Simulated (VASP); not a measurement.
# MgO in VASP: single point with PBE+D3(BJ)

Aim: the single point of MgO with PBE+D3(BJ).

All numbers are computed with VASP 6.6.1; they aren't measurements. Logs are shortened: lines on timing, memory, paths and dates and some standing lists are left out, and cuts for length are marked.

## Step 1: The cell of the first run

The cell holds a slab with vacuum, 4 atoms: a = 3.295 Å, b = 3.295 Å, c = 17.500 Å, α = 90.00°, β = 90.00°, γ = 120.00°.

## Step 2: Single point, PBE+D3(BJ) (layers slid over each other)

INCAR

```
SYSTEM = MgO
ALGO = Normal
DIPOL = 0.5 0.5 0.377
EDIFF = 1E-6
ENCUT = 520
GGA = PE
GGA_COMPAT = .FALSE.
IDIPOL = 3
ISIF = 2
ISMEAR = 0
IVDW = 12
LASPH = .TRUE.
LCHARG = .FALSE.
LDIPOL = .TRUE.
LREAL = .FALSE.
LWAVE = .FALSE.
NBANDS = 16
NELM = 120
NELMDL = -8
PREC = Accurate
SIGMA = 0.05
```

KPOINTS

```
k-points
0
G
  9 9 1
  0 0 0
```

POSCAR

```
MgO
1.0
    3.2945171183      0.0000000000      0.0000000000
   -1.6472585592      2.8531355176      0.0000000000
    0.0000000000      0.0000000000     17.5000000000
Mg O
2 2
Direct
    0.3333333333      0.6666666667      0.2571428571
    0.5000000000      1.3333333333      0.4971428571
    0.6666666667      0.3333333333      0.2571428571
    0.1666666667      1.6666666667      0.4971428571
```

Potentials or basis: VASP PAW PBE potentials, release 64 (Mg, O).

The run is started by

```
$ cat potpaw_PBE.64/Mg/POTCAR potpaw_PBE.64/O/POTCAR > POTCAR
$ mpirun -np 1 vasp_std > vasp.out
```

OUTCAR:

```text
SYSTEM = MgO
   EDIFF = 1E-6
   ENCUT = 520
   GGA = PE
   ISIF = 2
   ISMEAR = 0
   IVDW = 12
   LASPH = .TRUE.
   LREAL = .FALSE.
   NELM = 120
   NELMDL = -8
   PREC = Accurate
 IVDW          = 12

 ion  position               nearest neighbor table
   1  0.333  0.667  0.257-   3 1.90   3 1.90   3 1.90
   2  0.500  0.333  0.497-   4 1.90   4 1.90   4 1.90
   3  0.667  0.333  0.257-   1 1.90   1 1.90   1 1.90
   4  0.167  0.667  0.497-   2 1.90   2 1.90   2 1.90

  LATTYP: Found a hexagonal cell.
 ALAT       =     3.2945171183
 C/A-ratio  =     5.3118558416

  Lattice vectors:

 A1 = (   3.2945171183,   0.0000000000,   0.0000000000)
 A2 = (  -1.6472585592,   2.8531355176,   0.0000000000)
 A3 = (   0.0000000000,   0.0000000000,  17.5000000000)

Analysis of symmetry for initial positions (statically):
=====================================================================
 Subroutine PRICEL returns:
 Original cell was already a primitive cell.

 Routine SETGRP: Setting up the symmetry group for a
 hexagonal supercell.

 Subroutine GETGRP returns: Found  2 space group operations
 (whereof  1 operations were pure point group operations)
 out of a pool of 24 trial point group operations.

The static configuration has the point symmetry C_1 .
 The point group associated with its full space group is S_2 .

Analysis of symmetry for dynamics (positions and initial velocities):
=====================================================================
 Subroutine PRICEL returns:
 Original cell was already a primitive cell.

 Routine SETGRP: Setting up the symmetry group for a
 hexagonal supercell.

 Subroutine GETGRP returns: Found  2 space group operations
 (whereof  1 operations were pure point group operations)
 out of a pool of 24 trial point group operations.

The dynamic configuration has the point symmetry C_1 .
 The point group associated with its full space group is S_2 .

 Subroutine INISYM returns: Found  2 space group operations
 (whereof  1 operations are pure point group operations),
 and found     1 'primitive' translations

----------------------------------------------------------------------------------------

                                     Primitive cell

  volume of cell :     164.4948

  direct lattice vectors                    reciprocal lattice vectors
     3.294517118  0.000000000  0.000000000     0.303534620  0.175245794  0.000000000
    -1.647258559  2.853135518  0.000000000     0.000000000  0.350491589  0.000000000
     0.000000000  0.000000000 17.500000000     0.000000000  0.000000000  0.057142857
[... 100 lines left out ...]
   NUPDOWN=      -1.0000    fix difference up-down
   EMIN   =  10.00;   EMAX   =-10.00  energy-range for DOS
   EFERMI =   0.00;   METHOD = LEGACY
   ISMEAR =     0;   SIGMA  =   0.05  broadening in eV -4-tet -1-fermi 0-gaus
   EFERMI_NEDOS =   21; number of points for ismear=-14 and -15
   IALGO  =     38    algorithm
   IMIX   =      4    mixing-type and parameters
     AMIX     =   0.40;   BMIX     =  1.00
     AMIX_MAG =   1.60;   BMIX_MAG =  1.00
  volume/ion in A,a.u.               =      41.12       277.52
  Fermi-wavevector in a.u.,A,eV,Ry     =   0.752889  1.422753  7.712344  0.566841
  Thomas-Fermi vector in A             =   1.850203
   LORBIT       =      0    0 simple, 1 ext, 2 COOP (PROOUT), +10 PAW based schemes
   GGA     = PE    functional components
   LHFCALC =     F    Hartree Fock is set to
   AEXX    =    0.0000 exact exchange contribution
   IVDW    =    12    specifies the selected vdW correction
   LEPSILON=     F    determine dielectric tensor
   LRPA    =     F    only Hartree local field effects (RPA)
 non-spin polarized calculation
 Gauss-broadening in eV      SIGMA  =   0.05
  energy-cutoff  :      520.00
  volume of cell :      164.49
 maximum number of plane-waves:      4470
 NGX is ok and might be reduce to    28
   NGX = 13   NGY = 13   NGZ = 65

 dipolmoment           0.000000      0.000000     -0.000004 electrons x Angstroem

 number of electron      15.9999997 magnetization

 dipolmoment           0.000000      0.000000      0.000001 electrons x Angstroem

 Free energy of the ion-electron system (eV)
  ---------------------------------------------------
  ext. energy  EPLUGINS =         0.00000000
  ---------------------------------------------------
  free energy    TOTEN  =       -21.99154479 eV

  energy without entropy =      -21.99154479  energy(sigma->0) =      -21.99154479

 E-fermi :  -3.4163     XC(G=0):  -3.8437

 val. band max:       -3.6439143018   @ k =   0.3333   0.3333   0.0000
 cond. band min:      -0.6408438932   @ k =   0.0000   0.0000   0.0000
 fundamental gap:      3.0030704085
 Fermi energy:        -3.4162982012

 k-point     1 :       0.0000    0.0000    0.0000
  band No.  band energies     occupation
      1     -19.0178      2.00000
      2     -19.0055      2.00000
      3      -4.8453      2.00000
      4      -4.4174      2.00000
      5      -3.9918      2.00000
      6      -3.9904      2.00000
[... 433 lines left out ...]
      3      -5.7623      2.00000
      4      -5.7246      2.00000
      5      -4.3590      2.00000
      6      -4.3510      2.00000
[... 8 lines left out ...]
     15       6.1024      0.00000
     16       6.4151      0.00000

 [... further k-points ...]

------------------------ aborting loop because EDIFF is reached ----------------------------------------

 vacuum level on the upper side and lower side of the slab       (xc-potential included)        -0.018        -0.018

 Edisp (eV)   -0.41649

 E8    (eV) :    -0.1677

  FORCE on cell =-STRESS in cart. coord.  units (eV):
  Direction    XX          YY          ZZ          XY          YZ          ZX
  --------------------------------------------------------------------------------------
  -------------------------------------------------------------------------------------
  Total      -0.10942    -0.07557    -0.54295     0.00475    -0.00256     0.10630
  in kB      -1.06574    -0.73606    -5.28829     0.04622    -0.02490     1.03538
  external pressure =       -2.36 kB  Pullay stress =        0.00 kB

 VOLUME and BASIS-vectors are now :
 -----------------------------------------------------------------------------
  energy-cutoff  :      520.00
  volume of cell :      164.49
      direct lattice vectors                 reciprocal lattice vectors
     3.294517118  0.000000000  0.000000000     0.303534620  0.175245794  0.000000000
    -1.647258559  2.853135518  0.000000000     0.000000000  0.350491589  0.000000000
     0.000000000  0.000000000 17.500000000     0.000000000  0.000000000  0.057142857

 POSITION                                       TOTAL-FORCE (eV/Angst)
 -----------------------------------------------------------------------------------
     -0.00000      1.90209      4.50000        -0.012024      0.002947      0.109676
      1.09817      0.95105      8.70000         0.012024     -0.002947     -0.109676
      1.64726      0.95105      4.50000        -0.013219     -0.002225      0.007692
     -0.54909      1.90209      8.70000         0.013219      0.002225     -0.007692
 -----------------------------------------------------------------------------------
    total drift:                                0.000007      0.000027     -0.000018

  FREE ENERGIE OF THE ION-ELECTRON SYSTEM (eV)
  ---------------------------------------------------
  free  energy   TOTEN  =       -22.4080326888 eV

  energy  without entropy=      -22.4080326888  energy(sigma->0) =      -22.40803269

 vacuum level on the upper side and lower side of the slab         1.856         1.856
```

OSZICAR:

```text
N       E                     dE             d eps       ncg     rms          rms(c)
DAV:   1     0.117908050101E+03    0.11791E+03   -0.57252E+03  1312   0.743E+02
DAV:   2    -0.106889646223E+02   -0.12860E+03   -0.11534E+03  2112   0.176E+02
DAV:   3    -0.283248615461E+02   -0.17636E+02   -0.17519E+02  1488   0.768E+01
[... 14 lines left out ...]
DAV:  18    -0.219913900054E+02   -0.60446E-03   -0.10337E-04  1408   0.441E-02    0.542E-03
DAV:  19    -0.219914776673E+02   -0.87662E-04   -0.10774E-05  1600   0.190E-02    0.636E-03
DAV:  20    -0.219915396006E+02   -0.61933E-04   -0.70809E-06  1416   0.134E-02    0.856E-04
DAV:  21    -0.219915441679E+02   -0.45673E-05   -0.26004E-07  1040   0.314E-03    0.460E-04
DAV:  22    -0.219915447922E+02   -0.62437E-06   -0.98023E-08  1056   0.144E-03
   1 F= -.22408033E+02 E0= -.22408033E+02  d E =-.726318E-12
```

stdout:

```text
POSCAR found type information on POSCAR MgO
 POSCAR found :  2 types and       4 ions
 scaLAPACK will be used
 LDA part: xc-table for (Slater+PW92), standard interpolation
 POSCAR, INCAR and KPOINTS ok, starting setup
 FFT: planning ... GRIDC
 FFT: planning ... GRID_SOFT
 FFT: planning ... GRID
 WAVECAR not read
 entering main loop
```

It used 290 s of CPU time on 1 thread of Intel Xeon 8481C, with other jobs on the host.

What came out:

* Free energy: -22.4080 eV
* Largest force: 0.110 eV/Å
* Band gap on the k mesh: 3.00 eV (least direct gap 3.35 eV)
* Dispersion energy per atom: -0.104 eV

Forces on the atoms (eV/Å):
```
Mg  -0.012  0.003  0.110
Mg   0.012 -0.003 -0.110
O   -0.013 -0.002  0.008
O    0.013  0.002 -0.008
```

Levels at points of the mesh, in eV from the valence-band top:
| k point | band 6 | band 7 | band 8 | band 9 | band 10 | band 11 |
| --- | --- | --- | --- | --- | --- | --- |
| (0.00, 0.00, 0.00) | -0.35 | -0.35 | -0.34 | 3.00 | 4.03 | 5.11 |

Caveat: the cell differs from its parent crystal (layers slid over each other).
